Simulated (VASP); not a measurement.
# SnGe2N2 (P-4m2) in VASP: single point with PBE

Aim: the single point of SnGe2N2 with PBE.

Program: VASP 6.6.1. These are calculated values, not measurements. Logs are shortened: lines on timing, memory, paths and dates and some standing lists are left out, and cuts for length are marked.

## (1) The cell of the first run

It takes space group P-4m2 (No. 115, tetragonal). The conventional cell has a = 3.778 Å, b = 3.778 Å, c = 6.089 Å, α = 90.00°, β = 90.00°, γ = 90.00°. Sn (site symmetry -4m2) has 8 Ge at 2.97 to 4.24 Å and 10 N at 3.04 to 4.05 Å and 4 Sn at 3.78 Å within 4.3 Å. Ge (site symmetry 2mm) has 4 N at 2.03 Å within 2.7 Å. N (site symmetry -4m2) has 4 Ge at 2.03 Å and 4 N at 2.67 Å within 2.7 Å. N (site symmetry -4m2) has 4 Ge at 2.03 Å and 4 N at 2.67 Å within 2.7 Å.

The cell was generated, and may not be a known phase.

## (2) Single point, PBE

INCAR reads:

```
SYSTEM = SnGe2N2
PREC     = Accurate       ! precision mode
ENCUT    = 600            ! plane-wave cutoff, eV
EDIFF    = 1E-6           ! SCF threshold, eV
ISMEAR   = 0              ! smearing method
SIGMA    = 0.1            ! smearing width, eV
LREAL    = .False.        ! projectors in reciprocal space
LASPH    = .True.         ! aspherical terms in the spheres
NELM     = 120            ! most SCF steps
ALGO     = Normal         ! electronic algorithm
ISIF     = 2              ! what is computed and relaxed
LWAVE    = .False.        ! write WAVECAR
LCHARG   = .False.        ! write CHGCAR
GGA      = PE             ! functional
NBANDS   = 34             ! bands
GGA_COMPAT= .False.
```

KPOINTS reads:

```
regular mesh
0
Gamma
  4 4 4
  0 0 0
```

POSCAR reads:

```
SnGe2N2
1.0
    3.7782768061      0.0000000000      0.0000000000
    0.0000000000      3.7782768061      0.0000000000
    0.0000000000      0.0000000000      6.0888962702
Sn Ge N
1 2 2
Direct
    0.5000000000      0.5000000000      0.0000000000
    0.0000000000      0.5000000000      0.3768109968
    0.5000000000      0.0000000000      0.6231890032
    0.0000000000      0.0000000000      0.5000000000
    0.5000000000      0.5000000000      0.5000000000
```

Potentials or basis: VASP PAW PBE potentials, release 64 (Sn_d, Ge_d, N).

Run with:

```
$ cat potpaw_PBE.64/Sn_d/POTCAR potpaw_PBE.64/Ge_d/POTCAR potpaw_PBE.64/N/POTCAR > POTCAR
$ mpirun -np 1 vasp_std > vasp.out
```

OUTCAR:

```text
SYSTEM = SnGe2N2
   PREC = Accurate
   ENCUT = 600
   EDIFF = 1E-6
   ISMEAR = 0
   LREAL = .False.
   LASPH = .True.
   NELM = 120
   ISIF = 2
   GGA = PE

 ion  position               nearest neighbor table
   1  0.500  0.500  0.000-   2 2.97   3 2.97   3 2.97   2 2.97
   2  0.000  0.500  0.377-   4 2.03   5 2.03   4 2.03   5 2.03   1 2.97   1 2.97
   3  0.500  0.000  0.623-   4 2.03   5 2.03   5 2.03   4 2.03   1 2.97   1 2.97
   4  0.000  0.000  0.500-   2 2.03   3 2.03   2 2.03   3 2.03
   5  0.500  0.500  0.500-   2 2.03   3 2.03   3 2.03   2 2.03

  LATTYP: Found a simple tetragonal cell.
 ALAT       =     3.7782768061
 C/A-ratio  =     1.6115537804

  Lattice vectors:

 A1 = (   3.7782768061,   0.0000000000,   0.0000000000)
 A2 = (   0.0000000000,   3.7782768061,   0.0000000000)
 A3 = (   0.0000000000,   0.0000000000,   6.0888962702)

Analysis of symmetry for initial positions (statically):
=====================================================================
 Subroutine PRICEL returns:
 Original cell was already a primitive cell.

 Routine SETGRP: Setting up the symmetry group for a
 simple tetragonal supercell.

 Subroutine GETGRP returns: Found  8 space group operations
 (whereof  8 operations were pure point group operations)
 out of a pool of 16 trial point group operations.

The static configuration has the point symmetry D_2d.

Analysis of symmetry for dynamics (positions and initial velocities):
=====================================================================
 Subroutine PRICEL returns:
 Original cell was already a primitive cell.

 Routine SETGRP: Setting up the symmetry group for a
 simple tetragonal supercell.

 Subroutine GETGRP returns: Found  8 space group operations
 (whereof  8 operations were pure point group operations)
 out of a pool of 16 trial point group operations.

The dynamic configuration has the point symmetry D_2d.

 Subroutine INISYM returns: Found  8 space group operations
 (whereof  8 operations are pure point group operations),
 and found     1 'primitive' translations

----------------------------------------------------------------------------------------

                                     Primitive cell

  volume of cell :      86.9213

  direct lattice vectors                    reciprocal lattice vectors
     3.778276806  0.000000000  0.000000000     0.264670920  0.000000000  0.000000000
     0.000000000  3.778276806  0.000000000     0.000000000  0.264670920  0.000000000
     0.000000000  0.000000000  6.088896270     0.000000000  0.000000000  0.164233378

  length of vectors
     3.778276806  3.778276806  6.088896270     0.264670920  0.264670920  0.164233378

  position of ions in fractional coordinates (direct lattice)
     0.500000000  0.500000000  0.000000000
     0.000000000  0.500000000  0.376810997
     0.500000000  0.000000000  0.623189003
     0.000000000  0.000000000  0.500000000
     0.500000000  0.500000000  0.500000000

  ion indices of the primitive-cell ions
   primitive index   ion index
                 1           1
                 2           2
                 3           3
                 4           4
                 5           5

----------------------------------------------------------------------------------------

 KPOINTS: regular mesh

Automatic generation of k-mesh.
 Grid dimensions read from file:
 generate k-points for:    4    4    4

 Generating k-lattice:

  Cartesian coordinates                     Fractional coordinates (reciprocal lattice)
     0.066167730  0.000000000  0.000000000     0.250000000  0.000000000  0.000000000
     0.000000000  0.066167730  0.000000000     0.000000000  0.250000000  0.000000000
     0.000000000  0.000000000  0.041058344     0.000000000  0.000000000  0.250000000

  Length of vectors
     0.066167730  0.066167730  0.041058344

  Shift w.r.t. Gamma in fractional coordinates (k-lattice)
     0.000000000  0.000000000  0.000000000

 Subroutine IBZKPT returns following result:
 ===========================================

 Found     18 irreducible k-points:

 Following reciprocal coordinates:
            Coordinates               Weight
  0.000000  0.000000  0.000000      1.000000
  0.250000  0.000000  0.000000      4.000000
  0.500000  0.000000  0.000000      2.000000
  0.250000  0.250000  0.000000      4.000000
  0.500000  0.250000  0.000000      4.000000
  0.500000  0.500000  0.000000      1.000000
[... 10 lines left out ...]
  0.500000  0.250000  0.500000      4.000000
  0.500000  0.500000  0.500000      1.000000
   k-points           NKPTS =     18   k-points in BZ     NKDIM =     18   number of bands    NBANDS=     34
   number of dos      NEDOS =    301   number of ions     NIONS =      5
   total plane-waves  NPLWV =  45000
   dimension x,y,z NGX =    30 NGY =   30 NGZ =   50
   dimension x,y,z NGXF=    60 NGYF=   60 NGZF=  100
   ions per type =               1   2   2
   NGX,Y,Z   is equivalent  to a cutoff of  13.20, 13.20, 13.65 a.u.
   NGXF,Y,Z  is equivalent  to a cutoff of  26.40, 26.40, 27.30 a.u.
 SYSTEM =  SnGe2N2
   PREC   = accura    normal or accurate (medium, high low for compatibility)
   ISTART =      0    job   : 0-new  1-cont  2-samecut
   ICHARG =      2    charge: 1-file 2-atom 10-const
   ISPIN  =      1    spin polarized calculation?
   LNONCOLLINEAR =      F non collinear calculations
   LSORBIT =      F    spin-orbit coupling
   LASPH  =      T    aspherical Exc in radial PAW
   ENCUT  =  600.0 eV  44.10 Ry    6.64 a.u.   7.55  7.55 12.16*2*pi/ulx,y,z
   NELM   =    120;   NELMIN=  2; NELMDL= -5     # of ELM steps
   EDIFF  = 0.1E-05   stopping-criterion for ELM
   LREAL  =      F    real-space projection
   EDIFFG = 0.1E-04   stopping-criterion for IOM
   NSW    =      0    number of steps for IOM
   IBRION =     -1    ionic relax: 0-MD 1-quasi-New 2-CG
   NFREE  =      0    steps in history (QN), initial steepest desc. (CG)
   ISIF   =      2    stress and relaxation
   ISYM   =      2    0-nonsym 1-usesym 2-fastsym
   POTIM  = 0.5000    time-step for ionic-motion
   TEBEG  =    0.0;   TEEND  =   0.0 temperature during run
   PSTRESS=    0.0 pullay stress
   NELECT =      52.0000    total number of electrons
   NUPDOWN=      -1.0000    fix difference up-down
   EMIN   =  10.00;   EMAX   =-10.00  energy-range for DOS
   EFERMI =   0.00;   METHOD = LEGACY
   ISMEAR =     0;   SIGMA  =   0.10  broadening in eV -4-tet -1-fermi 0-gaus
   EFERMI_NEDOS =   21; number of points for ismear=-14 and -15
   IALGO  =     38    algorithm
   IMIX   =      4    mixing-type and parameters
     AMIX     =   0.40;   BMIX     =  1.00
     AMIX_MAG =   1.60;   BMIX_MAG =  1.00
  volume/ion in A,a.u.               =      17.38       117.31
  Fermi-wavevector in a.u.,A,eV,Ry     =   1.379433  2.606750 25.889643  1.902835
  Thomas-Fermi vector in A             =   2.504403
   LORBIT       =      0    0 simple, 1 ext, 2 COOP (PROOUT), +10 PAW based schemes
   GGA     = PE    functional components
   LHFCALC =     F    Hartree Fock is set to
   AEXX    =    0.0000 exact exchange contribution
   IVDW    =     0    specifies the selected vdW correction
   LEPSILON=     F    determine dielectric tensor
   LRPA    =     F    only Hartree local field effects (RPA)
 non-spin polarized calculation
 Gauss-broadening in eV      SIGMA  =   0.10
  energy-cutoff  :      600.00
  volume of cell :       86.92
 maximum number of plane-waves:      2937
   NGX = 15   NGY = 15   NGZ = 25

 number of electron      51.9999984 magnetization

 Free energy of the ion-electron system (eV)
  ---------------------------------------------------
  ext. energy  EPLUGINS =         0.00000000
  ---------------------------------------------------
  free energy    TOTEN  =       -27.09323457 eV

  energy without entropy =      -27.08712105  energy(sigma->0) =      -27.09017781

 E-fermi :   6.2471     XC(G=0): -10.2858

 val. band max:        5.8247373222   @ k =   0.2500   0.2500   0.5000
 cond. band min:       6.2768546842   @ k =   0.5000   0.2500   0.5000
 fundamental gap:      0.4521173620
 Fermi energy:         6.2471151929

 k-point     1 :       0.0000    0.0000    0.0000
  band No.  band energies     occupation
      1     -18.9393      2.00000
      2     -18.8789      2.00000
      3     -18.8789      2.00000
      4     -18.8718      2.00000
      5     -18.8597      2.00000
      6     -18.8300      2.00000
[... 26 lines left out ...]
     33      11.3860      0.00000
     34      12.2599      0.00000

 k-point     2 :       0.2500    0.0000    0.0000
  band No.  band energies     occupation
      1     -18.9270      2.00000
      2     -18.8794      2.00000
      3     -18.8753      2.00000
      4     -18.8709      2.00000
      5     -18.8545      2.00000
      6     -18.8498      2.00000
[... 26 lines left out ...]
     33      12.9040      0.00000
     34      13.2493      0.00000

 k-point     3 :       0.5000    0.0000    0.0000
  band No.  band energies     occupation
      1     -18.9157      2.00000
      2     -18.8949      2.00000
      3     -18.8794      2.00000
      4     -18.8618      2.00000
      5     -18.8452      2.00000
      6     -18.8400      2.00000
[... 26 lines left out ...]
     33      12.7637      0.00000
     34      12.9857      0.00000
[... 482 lines left out ...]
 k-point    17 :       0.5000    0.2500    0.5000
  band No.  band energies     occupation
      1     -18.9159      2.00000
      2     -18.8957      2.00000
      3     -18.8647      2.00000
      4     -18.8523      2.00000
      5     -18.8384      2.00000
      6     -18.8372      2.00000
[... 26 lines left out ...]
     33      12.7619      0.00000
     34      13.3653      0.00000

 k-point    18 :       0.5000    0.5000    0.5000
  band No.  band energies     occupation
      1     -18.9171      2.00000
      2     -18.8965      2.00000
      3     -18.8498      2.00000
      4     -18.8498      2.00000
      5     -18.8339      2.00000
      6     -18.8152      2.00000
[... 26 lines left out ...]
     33      12.1817      0.00000
     34      14.4530      0.00000

------------------------ aborting loop because EDIFF is reached ----------------------------------------

  FORCE on cell =-STRESS in cart. coord.  units (eV):
  Direction    XX          YY          ZZ          XY          YZ          ZX
  --------------------------------------------------------------------------------------
  -------------------------------------------------------------------------------------
  Total        0.2082717      0.2082717      0.6029378      0.0000000      0.0000000      0.0000000
  in kB        3.8389695      3.8389695     11.1136567      0.0000000      0.0000000      0.0000000
  external PRESSURE =       6.2638652 kB  Pullay stress =       0.0000000 kB

 VOLUME and BASIS-vectors are now :
 -----------------------------------------------------------------------------
  energy-cutoff  :      600.00
  volume of cell :       86.92
      direct lattice vectors                 reciprocal lattice vectors
     3.778276806  0.000000000  0.000000000     0.264670920  0.000000000  0.000000000
     0.000000000  3.778276806  0.000000000     0.000000000  0.264670920  0.000000000
     0.000000000  0.000000000  6.088896270     0.000000000  0.000000000  0.164233378

 POSITION                                       TOTAL-FORCE (eV/Angst)
 -----------------------------------------------------------------------------------
      1.88914      1.88914      0.00000         0.000000     -0.000000      0.000000
      0.00000      1.88914      2.29436         0.000000      0.000000     -0.395320
      1.88914      0.00000      3.79453        -0.000000      0.000000      0.395320
      0.00000      0.00000      3.04445         0.000000      0.000000      0.000000
      1.88914      1.88914      3.04445         0.000000     -0.000000      0.000000
 -----------------------------------------------------------------------------------
    total drift:                                0.000000      0.000000     -0.000000

  FREE ENERGIE OF THE ION-ELECTRON SYSTEM (eV)
  ---------------------------------------------------
  free  energy   TOTEN  =       -27.0932345701 eV

  energy  without entropy=      -27.0871210506  energy(sigma->0) =      -27.09017781
```

It took 2.1 min on 1 thread of Intel Xeon 8481C, shared host; peak memory 0.23 GiB.

Results:

```
Free energy            : -27.0932 eV
Pressure               : 0.6 GPa
Largest force          : 0.395 eV/Å
Band gap on the k mesh : zero (bands 26 and 27 overlap by 0.67 eV)
```

Forces on the atoms (eV/Å):
```
Sn   0.000  0.000  0.000
Ge   0.000  0.000 -0.395
Ge   0.000  0.000  0.395
N    0.000  0.000  0.000
N    0.000  0.000  0.000
```

Stress tensor (GPa, compression positive):
```
0.38 0.00 0.00
0.00 0.38 0.00
0.00 0.00 1.11
```

Caveat: the k points lie up to 0.42 Å⁻¹ apart, too coarse for converged energies and pressures of a metal; spin-orbit coupling is left out, which moves the levels of the heavy elements.

The gap in the log of VASP goes by the Fermi energy; the results here count the filled bands.